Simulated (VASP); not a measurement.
# GaAs in VASP: settings compared

The runs below take GaAs through single point, relaxation of cell and atoms, with HSE06, PBE, PBEsol.

Program: VASP 6.6.1. These are calculated values, not measurements. Logs are shortened: lines on timing, memory, paths and dates and some standing lists are left out, and cuts for length are marked.

### 1 The cell of the first run

It takes space group F-43m (No. 216, cubic). The conventional cell has a = 5.654 Å, b = 5.654 Å, c = 5.654 Å, α = 90.00°, β = 90.00°, γ = 90.00°. As (site symmetry -43m) has 4 Ga at 2.45 Å within 3.2 Å. Within 3.2 Å of Ga (site symmetry -43m) lie 4 As at 2.45 Å.

### 2 Single point, HSE06, spin-orbit coupling, no magnetisation

POSCAR

```
GaAs
1.0
    0.0000000000      2.8268500000      2.8268500000
    2.8268500000      0.0000000000      2.8268500000
    2.8268500000      2.8268500000      0.0000000000
As Ga
1 1
Direct
    0.7500000000      0.7500000000      0.7500000000
    0.0000000000      0.0000000000      0.0000000000
```

INCAR.step1

```
SYSTEM = GaAs
  ALGO = Normal
  EDIFF = 1E-5
  ENCUT = 520
  GGA = PE
  GGA_COMPAT = .FALSE.
  ISIF = 2
  ISMEAR = 0
  KPAR = 4
  LASPH = .TRUE.
  LNONCOLLINEAR = .TRUE.
  LORBIT = 11
  LREAL = .FALSE.
  LSORBIT = .TRUE.
  LWAVE = .TRUE.
  MAGMOM = 0 0 0 0 0 0
  NELM = 60
  PREC = Accurate
  SIGMA = 0.02
```

INCAR.step2

```
SYSTEM = GaAs
  ALGO = Normal
  EDIFF = 1E-6
  ENCUT = 520
  GGA = PE
  GGA_COMPAT = .FALSE.
  HFSCREEN = 0.2
  ISIF = 2
  ISMEAR = 0
  ISTART = 1
  KPAR = 4
  LASPH = .TRUE.
  LCHARG = .TRUE.
  LHFCALC = .TRUE.
  LNONCOLLINEAR = .TRUE.
  LORBIT = 11
  LREAL = .FALSE.
  LSORBIT = .TRUE.
  LVHAR = .TRUE.
  LWAVE = .FALSE.
  MAGMOM = 0 0 0 0 0 0
  NELM = 60
  PREC = Accurate
  PRECFOCK = Fast
  SIGMA = 0.02
```

KPOINTS

```
k-points
0
G
  6 6 6
  0 0 0
```

Potentials or basis: VASP PAW PBE potentials, release 64 (As, Ga_d).

Started as:

```console
$ cat potpaw_PBE.64/As/POTCAR potpaw_PBE.64/Ga_d/POTCAR > POTCAR
$ cp INCAR.step1 INCAR
$ mpirun -np 4 vasp_ncl > vasp.out
$ cp INCAR.step2 INCAR
$ mpirun -np 4 vasp_ncl > vasp.out
```

OUTCAR:

```text
SYSTEM = GaAs
   EDIFF = 1E-6
   ENCUT = 520
   GGA = PE
   HFSCREEN = 0.2
   ISIF = 2
   ISMEAR = 0
   ISTART = 1
   LASPH = .TRUE.
   LHFCALC = .TRUE.
   LNONCOLLINEAR = .TRUE.
   LORBIT = 11
   LREAL = .FALSE.
   LSORBIT = .TRUE.
   NELM = 60
   PREC = Accurate
   PRECFOCK = Fast

 ion  position               nearest neighbor table
   1  0.750  0.750  0.750-   2 2.45   2 2.45   2 2.45   2 2.45
   2  0.000  0.000  0.000-   1 2.45   1 2.45   1 2.45   1 2.45

  LATTYP: Found a face centered cubic cell.
 ALAT       =     5.6537000000

  Lattice vectors:

 A1 = (   0.0000000000,   2.8268500000,   2.8268500000)
 A2 = (   2.8268500000,   0.0000000000,   2.8268500000)
 A3 = (   2.8268500000,   2.8268500000,   0.0000000000)

Analysis of symmetry for initial positions (statically):
=====================================================================
 Subroutine PRICEL returns:
 Original cell was already a primitive cell.

 Routine SETGRP: Setting up the symmetry group for a
 face centered cubic supercell.

 Subroutine GETGRP returns: Found 24 space group operations
 (whereof 24 operations were pure point group operations)
 out of a pool of 48 trial point group operations.

The static configuration has the point symmetry T_d .

Analysis of symmetry for dynamics (positions and initial velocities):
=====================================================================
 Subroutine PRICEL returns:
 Original cell was already a primitive cell.

 Routine SETGRP: Setting up the symmetry group for a
 face centered cubic supercell.

 Subroutine GETGRP returns: Found 24 space group operations
 (whereof 24 operations were pure point group operations)
 out of a pool of 48 trial point group operations.

The dynamic configuration has the point symmetry T_d .

Analysis of structural, dynamic, and magnetic symmetry:
=====================================================================
 Subroutine PRICEL returns:
 Original cell was already a primitive cell.

 Routine SETGRP: Setting up the symmetry group for a
 face centered cubic supercell.

 Subroutine GETGRP returns: Found 24 space group operations
 (whereof 24 operations were pure point group operations)
 out of a pool of 48 trial point group operations.

The overall configuration has the point symmetry T_d .

 Subroutine INISYM returns: Found 24 space group operations
 (whereof 24 operations are pure point group operations),
 and found     1 'primitive' translations

----------------------------------------------------------------------------------------

                                     Primitive cell

  volume of cell :      45.1792

  direct lattice vectors                    reciprocal lattice vectors
     0.000000000  2.826850000  2.826850000    -0.176875321  0.176875321  0.176875321
     2.826850000  0.000000000  2.826850000     0.176875321 -0.176875321  0.176875321
     2.826850000  2.826850000  0.000000000     0.176875321  0.176875321 -0.176875321

  length of vectors
     3.997769609  3.997769609  3.997769609     0.306357042  0.306357042  0.306357042

  position of ions in fractional coordinates (direct lattice)
     0.750000000  0.750000000  0.750000000
     0.000000000  0.000000000  0.000000000

  ion indices of the primitive-cell ions
   primitive index   ion index
                 1           1
                 2           2

----------------------------------------------------------------------------------------

 KPOINTS: k-points

Automatic generation of k-mesh.
 Grid dimensions read from file:
 generate k-points for:    6    6    6

 Generating k-lattice:

  Cartesian coordinates                     Fractional coordinates (reciprocal lattice)
    -0.029479220  0.029479220  0.029479220     0.166666667  0.000000000  0.000000000
     0.029479220 -0.029479220  0.029479220     0.000000000  0.166666667  0.000000000
     0.029479220  0.029479220 -0.029479220     0.000000000  0.000000000  0.166666667

  Length of vectors
     0.051059507  0.051059507  0.051059507

  Shift w.r.t. Gamma in fractional coordinates (k-lattice)
     0.000000000  0.000000000  0.000000000

 Subroutine IBZKPT returns following result:
 ===========================================
[... 41 lines left out ...]
   LSORBIT =      T    spin-orbit coupling
   LASPH  =      T    aspherical Exc in radial PAW
   ENCUT  =  520.0 eV  38.22 Ry    6.18 a.u.   7.43  7.43  7.43*2*pi/ulx,y,z
   NELM   =     60;   NELMIN=  2; NELMDL=  0     # of ELM steps
   EDIFF  = 0.1E-05   stopping-criterion for ELM
   LREAL  =      F    real-space projection
   EDIFFG = 0.1E-04   stopping-criterion for IOM
   NSW    =      0    number of steps for IOM
   IBRION =     -1    ionic relax: 0-MD 1-quasi-New 2-CG
   NFREE  =      0    steps in history (QN), initial steepest desc. (CG)
   ISIF   =      2    stress and relaxation
   ISYM   =      3    0-nonsym 1-usesym 2-fastsym
   POTIM  = 0.5000    time-step for ionic-motion
   TEBEG  =    0.0;   TEEND  =   0.0 temperature during run
   PSTRESS=    0.0 pullay stress
   NELECT =      18.0000    total number of electrons
   NUPDOWN=      -1.0000    fix difference up-down
   EMIN   =  10.00;   EMAX   =-10.00  energy-range for DOS
   EFERMI =   0.00;   METHOD = LEGACY
   ISMEAR =     0;   SIGMA  =   0.02  broadening in eV -4-tet -1-fermi 0-gaus
   EFERMI_NEDOS =   21; number of points for ismear=-14 and -15
   IALGO  =     38    algorithm
   IMIX   =      1    mixing-type and parameters
     AMIX     =   0.40;   BMIX     =  1.00
     AMIX_MAG =   1.60;   BMIX_MAG =  1.00
  volume/ion in A,a.u.               =      22.59       152.44
  Fermi-wavevector in a.u.,A,eV,Ry     =   1.204628  2.276417 19.743799  1.451128
  Thomas-Fermi vector in A             =   2.340347
   LORBIT       =     11    0 simple, 1 ext, 2 COOP (PROOUT), +10 PAW based schemes
   GGA     = PE    functional components
   LHFCALC =     T    Hartree Fock is set to
   PRECFOCK=fast      Normal, Fast or Accurate (Low or Medium for compatibility)
   ENCUT4O =  -1.0   cutoff for four orbital integrals eV
   NKREDX  =     1    reduce k-point grid by
   NKREDY  =     1    reduce k-point grid by
   NKREDZ  =     1    reduce k-point grid by
   AEXX    =    0.2500 exact exchange contribution
   HFSCREEN=    0.2000 screening length (either q_TF or 0.3 A-1)
   HFSCREENC=   0.2000 screening length for correlation (either q_TF or 0.3 A-1)
   ENCUTFOCK=  -1.0 apply spherical cutoff to Coloumb kernel
   IVDW    =     0    specifies the selected vdW correction
   LEPSILON=     F    determine dielectric tensor
   LRPA    =     F    only Hartree local field effects (RPA)
 Gauss-broadening in eV      SIGMA  =   0.02
  energy-cutoff  :      520.00
  volume of cell :       45.18
 maximum number of plane-waves:      2486
 NGX is ok and might be reduce to    30
  NGX = 18; NGY = 18; NGZ = 18

 number of electron      17.9999995 magnetization      -0.0000000     -0.0000000     -0.0000000

 number of electron      17.9999995 magnetization       0.0000000      0.0000000      0.0000000

 number of electron      17.9999995 magnetization       0.0000000     -0.0000000     -0.0000000

 Free energy of the ion-electron system (eV)
  ---------------------------------------------------
  ext. energy  EPLUGINS =         0.00000000
  ---------------------------------------------------
  free energy    TOTEN  =        -9.89173332 eV

  energy without entropy =       -9.89173332  energy(sigma->0) =       -9.89173332

 E-fermi :   3.7766     XC(G=0):  -7.9536

 val. band max:        3.6185715771   @ k =   0.0000   0.0000   0.0000
 cond. band min:       4.9322658550   @ k =   0.0000   0.0000   0.0000
 fundamental gap:      1.3136942778
 Fermi energy:         3.7766401738

 k-point     1 :       0.0000    0.0000    0.0000
  band No.  band energies     occupation
      1     -14.1237      1.00000
      2     -14.1237      1.00000
      3     -14.1237      1.00000
      4     -14.1237      1.00000
      5     -13.6968      1.00000
      6     -13.6968      1.00000
[... 627 lines left out ...]
     25      11.9154      0.00000
     26      11.9900      0.00000

------------------------ aborting loop because EDIFF is reached ----------------------------------------

  FORCE on cell =-STRESS in cart. coord.  units (eV):
  Direction    XX          YY          ZZ          XY          YZ          ZX
  --------------------------------------------------------------------------------------
  -------------------------------------------------------------------------------------
  Total        0.2742097      0.2742097      0.2742097      0.0000000      0.0000000      0.0000000
  in kB        9.7242275      9.7242275      9.7242275      0.0000000      0.0000000      0.0000000
  external PRESSURE =       9.7242275 kB  Pullay stress =       0.0000000 kB

 VOLUME and BASIS-vectors are now :
 -----------------------------------------------------------------------------
  energy-cutoff  :      520.00
  volume of cell :       45.18
      direct lattice vectors                 reciprocal lattice vectors
     0.000000000  2.826850000  2.826850000    -0.176875321  0.176875321  0.176875321
     2.826850000  0.000000000  2.826850000     0.176875321 -0.176875321  0.176875321
     2.826850000  2.826850000  0.000000000     0.176875321  0.176875321 -0.176875321

 POSITION                                       TOTAL-FORCE (eV/Angst)
 -----------------------------------------------------------------------------------
      4.24027      4.24027      4.24027         0.000000      0.000000      0.000000
      0.00000      0.00000      0.00000        -0.000000     -0.000000     -0.000000
 -----------------------------------------------------------------------------------
    total drift:                                0.000000      0.000000     -0.000000

  FREE ENERGIE OF THE ION-ELECTRON SYSTEM (eV)
  ---------------------------------------------------
  free  energy   TOTEN  =        -9.8917333192 eV

  energy  without entropy=       -9.8917333192  energy(sigma->0) =       -9.89173332

 Spin-Orbit-Coupling matrix elements

 Ion:    1  E_soc:     -0.0227091
 l=   1
     0.0000000    -0.0037768    -0.0037768
    -0.0037768     0.0000000    -0.0037768
    -0.0037768    -0.0037768     0.0000000
 l=   2
     0.0000000    -0.0000045     0.0000000    -0.0000045    -0.0000035
    -0.0000045     0.0000000    -0.0000027    -0.0000045    -0.0000009
     0.0000000    -0.0000027     0.0000000    -0.0000027     0.0000000
    -0.0000045    -0.0000045    -0.0000027     0.0000000    -0.0000009
    -0.0000035    -0.0000009     0.0000000    -0.0000009     0.0000000
 l=   3
     0.0000000     0.0000000     0.0000000     0.0000000     0.0000000     0.0000000     0.0000000
     0.0000000     0.0000000     0.0000000     0.0000000     0.0000000     0.0000000     0.0000000
     0.0000000     0.0000000     0.0000000     0.0000000     0.0000000     0.0000000     0.0000000
     0.0000000     0.0000000     0.0000000     0.0000000     0.0000000     0.0000000     0.0000000
     0.0000000     0.0000000     0.0000000     0.0000000     0.0000000     0.0000000     0.0000000
     0.0000000     0.0000000     0.0000000     0.0000000     0.0000000     0.0000000     0.0000000
     0.0000000     0.0000000     0.0000000     0.0000000     0.0000000     0.0000000     0.0000000

 Ion:    2  E_soc:     -0.0107106
 l=   1
     0.0000000    -0.0010361    -0.0010361
    -0.0010361     0.0000000    -0.0010361
    -0.0010361    -0.0010361     0.0000000
 l=   2
     0.0000000    -0.0001506     0.0000000    -0.0001506    -0.0005984
    -0.0001506     0.0000000    -0.0004488    -0.0001506    -0.0001496
     0.0000000    -0.0004488     0.0000000    -0.0004488     0.0000000
    -0.0001506    -0.0001506    -0.0004488     0.0000000    -0.0001496
    -0.0005984    -0.0001496     0.0000000    -0.0001496     0.0000000
 l=   3
     0.0000000     0.0000000     0.0000000     0.0000000     0.0000000     0.0000000     0.0000000
     0.0000000     0.0000000     0.0000000     0.0000000     0.0000000     0.0000000     0.0000000
     0.0000000     0.0000000     0.0000000     0.0000000     0.0000000     0.0000000     0.0000000
     0.0000000     0.0000000     0.0000000     0.0000000     0.0000000     0.0000000     0.0000000
     0.0000000     0.0000000     0.0000000     0.0000000     0.0000000     0.0000000     0.0000000
     0.0000000     0.0000000     0.0000000     0.0000000     0.0000000     0.0000000     0.0000000
     0.0000000     0.0000000     0.0000000     0.0000000     0.0000000     0.0000000     0.0000000

 total charge

# of ion       s       p       d       tot
------------------------------------------
    1        1.217   1.650   0.032   2.898
    2        0.839   0.801  10.010  11.650
--------------------------------------------------
tot          2.056   2.451  10.042  14.549

 magnetization (x)

# of ion       s       p       d       tot
------------------------------------------
    1        0.000  -0.000   0.000  -0.000
    2        0.000  -0.000   0.000  -0.000
--------------------------------------------------
tot          0.000  -0.000   0.000  -0.000

 magnetization (y)

# of ion       s       p       d       tot
------------------------------------------
    1        0.000   0.000   0.000   0.000
    2        0.000   0.000   0.000   0.000
--------------------------------------------------
tot          0.000   0.000   0.000   0.000

 magnetization (z)

# of ion       s       p       d       tot
------------------------------------------
    1       -0.000   0.000   0.000   0.000
    2        0.000   0.000   0.000   0.000
--------------------------------------------------
tot          0.000   0.000   0.000   0.000
```

It took 43 min on 4 MPI ranks of Intel Xeon Platinum 8488C (Sapphire Rapids), shared host; peak memory 0.39 GiB.

What came out:

* Free energy: -9.8917 eV
* Pressure: 1.0 GPa
* Valence electrons inside the program's atomic spheres: As 2.90; Ga 11.65

Caveat: the PAW data sets were made with another functional, which shifts forces and pressure a little.

### 3 Relaxation of cell and atoms, PBE

POSCAR is that of step 2.

INCAR.step1

```
GGA      = PE             # functional
ISMEAR   = 0              # smearing method
SIGMA    = 0.03           # smearing width, eV
LWAVE    = F              # write WAVECAR
LCHARG   = F              # write CHGCAR
NSW      = 80             # ionic steps
PREC     = Accurate       # precision mode
LASPH    = T              # aspherical terms in the spheres
LREAL    = F              # projectors in reciprocal space
ALGO     = Normal         # electronic algorithm
EDIFF    = 1E-7           # SCF threshold, eV
NELM     = 120            # most SCF steps
GGA_COMPAT= F            
IBRION   = 2              # ionic algorithm
ISIF     = 3              # what is computed and relaxed
EDIFFG   = -0.002         # ionic threshold
NELMIN   = 4            
ENCUT    = 750            # plane-wave cutoff, eV
EFERMI   = MIDGAP       
POTIM    = 0.5            # step
```

INCAR.step4

```
GGA      = PE             # functional
ISMEAR   = 0              # smearing method
SIGMA    = 0.03           # smearing width, eV
LWAVE    = F              # write WAVECAR
LCHARG   = F              # write CHGCAR
PREC     = Accurate       # precision mode
LASPH    = T              # aspherical terms in the spheres
LREAL    = F              # projectors in reciprocal space
ALGO     = Normal         # electronic algorithm
EDIFF    = 1E-7           # SCF threshold, eV
NELM     = 120            # most SCF steps
GGA_COMPAT= F            
ISIF     = 2              # what is computed and relaxed
ENCUT    = 750            # plane-wave cutoff, eV
EFERMI   = MIDGAP
```

KPOINTS

```
Automatic mesh
0
Gamma
  9 9 9
  0 0 0
```

Potentials or basis: VASP PAW PBE potentials, release 64 (As, Ga_d).

Started as:

```console
$ cat potpaw_PBE.64/As/POTCAR potpaw_PBE.64/Ga_d/POTCAR > POTCAR
$ cp INCAR.step1 INCAR
$ cp POSCAR.step1 POSCAR
$ mpirun -np 1 vasp_std > vasp.out
$ cp CONTCAR POSCAR
$ mpirun -np 1 vasp_std > vasp.out
$ cp CONTCAR POSCAR
$ mpirun -np 1 vasp_std > vasp.out
$ cp CONTCAR POSCAR
$ cp INCAR.step4 INCAR
$ mpirun -np 1 vasp_std > vasp.out
```

Wall time 5.6 min (1 thread of AMD EPYC 7R43 (Zen 3), shared host); peak memory 0.2 GiB.

The run converged. Its results:

- Free energy: -8.2739 eV
- Relaxed volume: 23.76 Å³/atom
- Relaxed cell: a = 4.066 Å, b = 4.066 Å, c = 4.066 Å, α = 60.00°, β = 60.00°, γ = 60.00°
- Space group after relaxing (to 0.1 Å): F-43m (No. 216)
- Energy gained by relaxing: 12.2 meV/atom
- Ionic steps: 5
- Pressure after relaxing: 0.0 GPa
- Band gap on the k mesh: 0.14 eV

The path:
```
step  energy change (eV)  largest force (eV/Å)  pressure (GPa)  volume (Å³)
   1              0.0000                0.0000            3.47        45.18
   2             -0.0209                0.0000           -1.07        48.46
   3             -0.0242                0.0000           -0.01        47.53
   4             -0.0243                0.0000            0.00        47.53
   5             -0.0243                0.0000            0.00        47.53
```

Final structure:
```
As Ga
1.0
     0.00000    2.87505    2.87505
     2.87505    0.00000    2.87505
     2.87505    2.87505    0.00000
As Ga
1 1
Cartesian
  4.3126 4.3126 4.3126
  0.0000 0.0000 0.0000
```

Levels at points of the mesh, in eV from the valence-band top:
| k point | band 5 | band 6 | band 7 | band 8 | band 9 | band 10 | band 11 | band 12 | band 13 |
| --- | --- | --- | --- | --- | --- | --- | --- | --- | --- |
| (0.00, 0.00, 0.00) | -14.66 | -12.37 | 0.00 | 0.00 | 0.00 | 0.15 | 3.71 | 3.71 | 3.71 |

[end of part 1 of 2]
